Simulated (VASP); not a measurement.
# Sn2Pb in VASP: a series of runs

Sn2Pb is run at these levels: PBE; tasks: single point.

Everything below comes from runs of VASP 6.6.1. Logs are shortened: lines on timing, memory, paths and dates and some standing lists are left out, and cuts for length are marked.

## (1) The cell of the first run

It takes space group Fd-3m (No. 227, cubic). Conventional cell: a = 9.020 Å, b = 9.020 Å, c = 9.020 Å, α = 90.00°, β = 90.00°, γ = 90.00°. Sn (site symmetry -3m) has 6 Sn at 3.19 Å and 6 Pb at 3.74 Å within 4.2 Å. Pb (site symmetry -43m) has 12 Sn at 3.74 Å and 4 Pb at 3.91 Å within 4.9 Å.

The cell was generated, and may not be a known phase.

## (2) Single point, PBE

Contents of INCAR:

```
  PREC = Accurate
  ENCUT = 500
  EDIFF = 1E-6
  ISMEAR = 0
  SIGMA = 0.2
  LREAL = False
  LASPH = True
  NELM = 120
  ALGO = Normal
  ISIF = 2
  LWAVE = False
  LCHARG = True
  GGA = PE
  LELF = True
  LVHAR = True
  NBANDS = 51
  GGA_COMPAT = False
```

Contents of KPOINTS:

```
regular mesh
0
Gamma
  3 3 3
```

Contents of POSCAR:

```
Sn2Pb
1.0
    0.0000000000      4.5098591964      4.5098591964
    4.5098591964      0.0000000000      4.5098591964
    4.5098591964      4.5098591964      0.0000000000
Sn Pb
4 2
Direct
    0.6250000000      0.6250000000      0.6250000000
    0.6250000000      0.6250000000      0.1250000000
    0.6250000000      0.1250000000      0.6250000000
    0.1250000000      0.6250000000      0.6250000000
    0.0000000000      0.0000000000      0.0000000000
    0.2500000000      0.2500000000      0.2500000000
```

Potentials or basis: VASP PAW PBE potentials, release 64 (Sn_d, Pb_d).

Launch:

```
> cat potpaw_PBE.64/Sn_d/POTCAR potpaw_PBE.64/Pb_d/POTCAR > POTCAR
> mpirun -np 1 vasp_std > vasp.out
```

OUTCAR:

```text
PREC = Accurate
   ENCUT = 500
   EDIFF = 1E-6
   ISMEAR = 0
   LREAL = False
   LASPH = True
   NELM = 120
   ISIF = 2
   GGA = PE

 ion  position               nearest neighbor table
   1  0.625  0.625  0.625-   2 3.19   3 3.19   4 3.19   2 3.19   3 3.19   4 3.19   6 3.74   5 3.74
                             6 3.74   5 3.74   6 3.74   5 3.74
   2  0.625  0.625  0.125-   1 3.19   1 3.19   3 3.19   4 3.19   3 3.19   4 3.19   6 3.74   5 3.74
                             6 3.74   5 3.74   6 3.74   5 3.74
   3  0.625  0.125  0.625-   1 3.19   2 3.19   1 3.19   2 3.19   4 3.19   4 3.19   6 3.74   5 3.74
                             6 3.74   5 3.74   5 3.74   6 3.74
   4  0.125  0.625  0.625-   1 3.19   2 3.19   3 3.19   1 3.19   2 3.19   3 3.19   6 3.74   5 3.74
                             5 3.74   6 3.74   5 3.74   6 3.74
   5  0.000  0.000  0.000-   2 3.74   3 3.74   4 3.74   1 3.74   2 3.74   4 3.74   1 3.74   1 3.74
                             2 3.74   3 3.74   4 3.74   3 3.74   6 3.91   6 3.91   6 3.91   6 3.91
   6  0.250  0.250  0.250-   2 3.74   3 3.74   4 3.74   1 3.74   1 3.74   2 3.74   4 3.74   1 3.74
                             2 3.74   3 3.74   3 3.74   4 3.74   5 3.91   5 3.91   5 3.91   5 3.91

  LATTYP: Found a face centered cubic cell.
 ALAT       =     9.0197183928

  Lattice vectors:

 A1 = (   0.0000000000,   4.5098591964,   4.5098591964)
 A2 = (   4.5098591964,   0.0000000000,   4.5098591964)
 A3 = (   4.5098591964,   4.5098591964,   0.0000000000)

Analysis of symmetry for initial positions (statically):
=====================================================================
 Subroutine PRICEL returns:
 Original cell was already a primitive cell.

 Routine SETGRP: Setting up the symmetry group for a
 face centered cubic supercell.

 Subroutine GETGRP returns: Found 48 space group operations
 (whereof 24 operations were pure point group operations)
 out of a pool of 48 trial point group operations.

The static configuration has the point symmetry T_d .
 The point group associated with its full space group is O_h .

Analysis of symmetry for dynamics (positions and initial velocities):
=====================================================================
 Subroutine PRICEL returns:
 Original cell was already a primitive cell.

 Routine SETGRP: Setting up the symmetry group for a
 face centered cubic supercell.

 Subroutine GETGRP returns: Found 48 space group operations
 (whereof 24 operations were pure point group operations)
 out of a pool of 48 trial point group operations.

The dynamic configuration has the point symmetry T_d .
 The point group associated with its full space group is O_h .

 Subroutine INISYM returns: Found 48 space group operations
 (whereof 24 operations are pure point group operations),
 and found     1 'primitive' translations

----------------------------------------------------------------------------------------

                                     Primitive cell

  volume of cell :     183.4505

  direct lattice vectors                    reciprocal lattice vectors
     0.000000000  4.509859196  4.509859196    -0.110868206  0.110868206  0.110868206
     4.509859196  0.000000000  4.509859196     0.110868206 -0.110868206  0.110868206
     4.509859196  4.509859196  0.000000000     0.110868206  0.110868206 -0.110868206

  length of vectors
     6.377904040  6.377904040  6.377904040     0.192029366  0.192029366  0.192029366

  position of ions in fractional coordinates (direct lattice)
     0.625000000  0.625000000  0.625000000
     0.625000000  0.625000000  0.125000000
     0.625000000  0.125000000  0.625000000
     0.125000000  0.625000000  0.625000000
     0.000000000  0.000000000  0.000000000
     0.250000000  0.250000000  0.250000000

  ion indices of the primitive-cell ions
   primitive index   ion index
                 1           1
                 2           2
                 3           3
                 4           4
                 5           5
                 6           6

----------------------------------------------------------------------------------------

 KPOINTS: regular mesh

Automatic generation of k-mesh.
 Grid dimensions read from file:
 generate k-points for:    3    3    3

 Generating k-lattice:

  Cartesian coordinates                     Fractional coordinates (reciprocal lattice)
    -0.036956069  0.036956069  0.036956069     0.333333333  0.000000000  0.000000000
     0.036956069 -0.036956069  0.036956069     0.000000000  0.333333333  0.000000000
     0.036956069  0.036956069 -0.036956069     0.000000000  0.000000000  0.333333333

  Length of vectors
     0.064009789  0.064009789  0.064009789

  Shift w.r.t. Gamma in fractional coordinates (k-lattice)
     0.000000000  0.000000000  0.000000000

 Subroutine IBZKPT returns following result:
 ===========================================

 Found      4 irreducible k-points:

 Following reciprocal coordinates:
            Coordinates               Weight
  0.000000  0.000000  0.000000      1.000000
  0.333333  0.000000  0.000000      8.000000
  0.333333  0.333333  0.000000      6.000000
 -0.333333  0.333333  0.000000     12.000000
   k-points           NKPTS =      4   k-points in BZ     NKDIM =      4   number of bands    NBANDS=     51
   number of dos      NEDOS =    301   number of ions     NIONS =      6
   total plane-waves  NPLWV = 110592
   dimension x,y,z NGX =    48 NGY =   48 NGZ =   48
   dimension x,y,z NGXF=    96 NGYF=   96 NGZF=   96
   ions per type =               4   2
   NGX,Y,Z   is equivalent  to a cutoff of  12.51, 12.51, 12.51 a.u.
   NGXF,Y,Z  is equivalent  to a cutoff of  25.02, 25.02, 25.02 a.u.
 SYSTEM =  unknown system
   PREC   = accura    normal or accurate (medium, high low for compatibility)
   ISTART =      0    job   : 0-new  1-cont  2-samecut
   ICHARG =      2    charge: 1-file 2-atom 10-const
   ISPIN  =      1    spin polarized calculation?
   LNONCOLLINEAR =      F non collinear calculations
   LSORBIT =      F    spin-orbit coupling
   LASPH  =      T    aspherical Exc in radial PAW
   ENCUT  =  500.0 eV  36.75 Ry    6.06 a.u.  11.63 11.63 11.63*2*pi/ulx,y,z
   NELM   =    120;   NELMIN=  2; NELMDL= -5     # of ELM steps
   EDIFF  = 0.1E-05   stopping-criterion for ELM
   LREAL  =      F    real-space projection
   EDIFFG = 0.1E-04   stopping-criterion for IOM
   NSW    =      0    number of steps for IOM
   IBRION =     -1    ionic relax: 0-MD 1-quasi-New 2-CG
   NFREE  =      0    steps in history (QN), initial steepest desc. (CG)
   ISIF   =      2    stress and relaxation
   ISYM   =      2    0-nonsym 1-usesym 2-fastsym
   POTIM  = 0.5000    time-step for ionic-motion
   TEBEG  =    0.0;   TEEND  =   0.0 temperature during run
   PSTRESS=    0.0 pullay stress
   NELECT =      84.0000    total number of electrons
   NUPDOWN=      -1.0000    fix difference up-down
   EMIN   =  10.00;   EMAX   =-10.00  energy-range for DOS
   EFERMI =   0.00;   METHOD = LEGACY
   ISMEAR =     0;   SIGMA  =   0.20  broadening in eV -4-tet -1-fermi 0-gaus
   EFERMI_NEDOS =   21; number of points for ismear=-14 and -15
   IALGO  =     38    algorithm
   IMIX   =      4    mixing-type and parameters
     AMIX     =   0.40;   BMIX     =  1.00
     AMIX_MAG =   1.60;   BMIX_MAG =  1.00
  volume/ion in A,a.u.               =      30.58       206.33
  Fermi-wavevector in a.u.,A,eV,Ry     =   1.261813  2.384481 21.662811  1.592172
  Thomas-Fermi vector in A             =   2.395253
   LORBIT       =      0    0 simple, 1 ext, 2 COOP (PROOUT), +10 PAW based schemes
   GGA     = PE    functional components
   LHFCALC =     F    Hartree Fock is set to
   AEXX    =    0.0000 exact exchange contribution
   IVDW    =     0    specifies the selected vdW correction
   LEPSILON=     F    determine dielectric tensor
   LRPA    =     F    only Hartree local field effects (RPA)
 non-spin polarized calculation
 Gauss-broadening in eV      SIGMA  =   0.20
  energy-cutoff  :      500.00
  volume of cell :      183.45
 maximum number of plane-waves:      4669
 NGX is ok and might be reduce to    48

 number of electron      84.0000028 magnetization

 Free energy of the ion-electron system (eV)
  ---------------------------------------------------
  ext. energy  EPLUGINS =         0.00000000
  ---------------------------------------------------
  free energy    TOTEN  =       -22.44247961 eV

  energy without entropy =      -22.39557931  energy(sigma->0) =      -22.41902946

 E-fermi :   6.7476     XC(G=0):  -9.9021

 val. band max:        6.6724031051   @ k =   0.3333   0.3333   0.0000
 cond. band min:       7.3679665697   @ k =   0.3333   0.0000   0.0000
 fundamental gap:      0.6955634646
 Fermi energy:         6.7476321243

 k-point     1 :       0.0000    0.0000    0.0000
  band No.  band energies     occupation
      1     -14.6013      2.00000
      2     -14.5330      2.00000
      3     -14.5330      2.00000
      4     -14.5309      2.00000
      5     -14.5309      2.00000
      6     -14.5309      2.00000
[... 43 lines left out ...]
     50      11.8794      0.00000
     51      11.8794      0.00000

 k-point     2 :       0.3333    0.0000    0.0000
  band No.  band energies     occupation
      1     -14.5689      2.00000
      2     -14.5279      2.00000
      3     -14.5279      2.00000
      4     -14.5055      2.00000
      5     -14.4695      2.00000
      6     -14.4695      2.00000
[... 43 lines left out ...]
     50      11.2681      0.00000
     51      11.2681      0.00000

 k-point     3 :       0.3333    0.3333    0.0000
  band No.  band energies     occupation
      1     -14.5497      2.00000
      2     -14.5273      2.00000
      3     -14.5093      2.00000
      4     -14.4771      2.00000
      5     -14.4771      2.00000
      6     -14.4650      2.00000
[... 43 lines left out ...]
     50      10.6606      0.00000
     51      11.2549      0.00000

 k-point     4 :      -0.3333    0.3333    0.0000
  band No.  band energies     occupation
      1     -14.5373      2.00000
      2     -14.5005      2.00000
      3     -14.4934      2.00000
      4     -14.4773      2.00000
      5     -14.4665      2.00000
      6     -14.4482      2.00000
[... 43 lines left out ...]
     50      10.1286      0.00000
     51      10.2303      0.00000

------------------------ aborting loop because EDIFF is reached ----------------------------------------

  FORCE on cell =-STRESS in cart. coord.  units (eV):
  Direction    XX          YY          ZZ          XY          YZ          ZX
  --------------------------------------------------------------------------------------
  -------------------------------------------------------------------------------------
  Total       -0.6123967     -0.6123967     -0.6123967      0.0000000      0.0000000      0.0000000
  in kB       -5.3484074     -5.3484074     -5.3484074      0.0000000      0.0000000      0.0000000
  external PRESSURE =      -5.3484074 kB  Pullay stress =       0.0000000 kB

 VOLUME and BASIS-vectors are now :
 -----------------------------------------------------------------------------
  energy-cutoff  :      500.00
  volume of cell :      183.45
      direct lattice vectors                 reciprocal lattice vectors
     0.000000000  4.509859196  4.509859196    -0.110868206  0.110868206  0.110868206
     4.509859196  0.000000000  4.509859196     0.110868206 -0.110868206  0.110868206
     4.509859196  4.509859196  0.000000000     0.110868206  0.110868206 -0.110868206

 POSITION                                       TOTAL-FORCE (eV/Angst)
 -----------------------------------------------------------------------------------
      5.63732      5.63732      5.63732        -0.000000     -0.000000     -0.000000
      3.38239      3.38239      5.63732        -0.000000     -0.000000     -0.000000
      3.38239      5.63732      3.38239        -0.000000     -0.000000     -0.000000
      5.63732      3.38239      3.38239        -0.000000     -0.000000     -0.000000
      0.00000      0.00000      0.00000        -0.000000     -0.000000      0.000000
      2.25493      2.25493      2.25493         0.000000      0.000000     -0.000000
 -----------------------------------------------------------------------------------
    total drift:                                0.000000      0.000000      0.000000

  FREE ENERGIE OF THE ION-ELECTRON SYSTEM (eV)
  ---------------------------------------------------
  free  energy   TOTEN  =       -22.4424796053 eV

  energy  without entropy=      -22.3955793095  energy(sigma->0) =      -22.41902946
```

Run time: 55 s. Hardware: 1 thread of Intel Xeon (Emerald Rapids), shared host; peak memory 0.32 GiB.

What came out:

- Free energy: -22.4425 eV
- Pressure: -0.5 GPa
- Band gap on the k mesh: zero (bands 42 and 43 overlap by 0.71 eV)

Caveat: the k points lie up to 0.40 Å⁻¹ apart, too coarse for converged energies and pressures of a metal; spin-orbit coupling is left out, which moves the levels of the heavy elements.

## (3) Single point, PBE

This run uses another cell than the first one, of 30.23 Å³/atom.

Contents of INCAR:

```
SYSTEM = Sn2Pb
PREC = Accurate ; ENCUT = 500
EDIFF = 1E-6 ; ISMEAR = 0
SIGMA = 0.2 ; LREAL = .False.
LASPH = .True. ; NELM = 120
ALGO = Normal ; ISIF = 2
LWAVE = .False. ; LCHARG = .True.
GGA = PE ; LELF = .True.
LVHAR = .True. ; NBANDS = 51
GGA_COMPAT = .False.
```

Contents of KPOINTS:

```
Automatic mesh
0
Gamma
  3 3 3
  0 0 0
```

Contents of POSCAR:

```
Sn2Pb
1.0
    0.0000000000      4.4928927145      4.4928927145
    4.4928927145      0.0000000000      4.4928927145
    4.4928927145      4.4928927145      0.0000000000
Sn Pb
4 2
Direct
    0.1248763491      0.1248763491      0.1248763491
    0.1248763491      0.1248763491      0.6253709528
    0.1248763491      0.6253709528      0.1248763491
    0.6253709528      0.1248763491      0.1248763491
    0.5000000000      0.5000000000      0.5000000000
    0.7500000000      0.7500000000      0.7500000000
```

Potentials or basis: VASP PAW PBE potentials, release 64 (Sn_d, Pb_d).

Launch:

```
> cat potpaw_PBE.64/Sn_d/POTCAR potpaw_PBE.64/Pb_d/POTCAR > POTCAR
> mpirun -np 1 vasp_std > vasp.out
```

Wall time 41 s (1 thread of Intel Xeon (Emerald Rapids), shared host); peak memory 0.32 GiB.

Results (log left out):

* Free energy: -22.4458 eV
* Pressure: -0.1 GPa
* Largest force: 0.021 eV/Å
* Band gap on the k mesh: zero (bands 42 and 43 overlap by 0.72 eV)

Forces on the atoms (eV/Å):
```
Sn   0.012  0.012  0.012
Sn  -0.012 -0.012  0.012
Sn  -0.012  0.012 -0.012
Sn   0.012 -0.012 -0.012
Pb   0.000  0.000  0.000
Pb   0.000  0.000  0.000
```

Levels at points of the mesh, in eV from the Fermi level:
```csv
k point,band 38,band 39,band 40,band 41,band 42,band 43,band 44,band 45,band 46,band 47
"(0.00, 0.00, 0.00)",-3.08,-3.08,-3.08,-0.97,-0.97,-0.81,-0.81,-0.81,3.74,3.74
```

Caveat: the k points lie up to 0.40 Å⁻¹ apart, too coarse for converged energies and pressures of a metal; spin-orbit coupling is left out, which moves the levels of the heavy elements.

The gap in the log of VASP goes by the Fermi energy; the results here count the filled bands.